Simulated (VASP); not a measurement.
# Y: single point with r2SCAN

The system is Y.

```
Y
1.0
     0.00000    2.61668    2.61668
     2.61668    0.00000    2.61668
     2.61668    2.61668    0.00000
Y
1
Direct
  0.00000 0.00000 0.00000
```

This isn't the form of Y at room conditions, which is hcp.

| Quantity | Value |
| --- | --- |
| Program | VASP 6.6.1 |
| Task | single point |
| Functional | r2SCAN |
| Potentials or basis | VASP PAW PBE potentials, release 64 (Y_sv) |
| Cutoff | 520 eV |
| k mesh | 12 × 12 × 12 |
| Occupations | fermi-dirac, width 0.05 eV |
| Spin | collinear spin |
| Starting moments | [1.0] μB |
| Dipole correction | no |
| Further INCAR settings | ALGO = Normal; EDIFF = 1e-06; NBANDS = 16 |

```yaml
Pressure: -2.4 GPa
Net_moment: 0.00 μB per cell
Valence_electrons_inside_the_program's_atomic_spheres: Y 9.30
```

Levels at points of the mesh, in eV from the Fermi level:
Spin up:
| k point | band 2 | band 3 | band 4 | band 5 | band 6 | band 7 | band 8 | band 9 |
| --- | --- | --- | --- | --- | --- | --- | --- | --- |
| (0.00, 0.00, 0.00) | -23.53 | -23.53 | -23.53 | -4.85 | 1.94 | 1.94 | 1.94 | 3.85 |
| (0.50, 0.00, 0.00) | -23.96 | -23.59 | -23.59 | -1.88 | 0.20 | 1.79 | 1.79 | 5.14 |
| (0.50, 0.50, 0.00) | -23.93 | -23.68 | -23.68 | -1.58 | -0.66 | 1.64 | 5.17 | 5.49 |
Spin down:
```csv
k point,band 2,band 3,band 4,band 5,band 6,band 7,band 8,band 9
"(0.00, 0.00, 0.00)",-23.53,-23.53,-23.53,-4.84,1.94,1.94,1.94,3.85
"(0.50, 0.00, 0.00)",-23.96,-23.59,-23.59,-1.88,0.20,1.79,1.79,5.14
"(0.50, 0.50, 0.00)",-23.93,-23.68,-23.68,-1.58,-0.66,1.64,5.17,5.49
```

Run time: 2.3 min on 1 thread of Intel(R) Xeon(R) 6975P-C (Granite Rapids) (shared host), peak memory 0.24 GiB.

Caveat: the PAW data sets were made with another functional, which shifts forces and pressure a little.
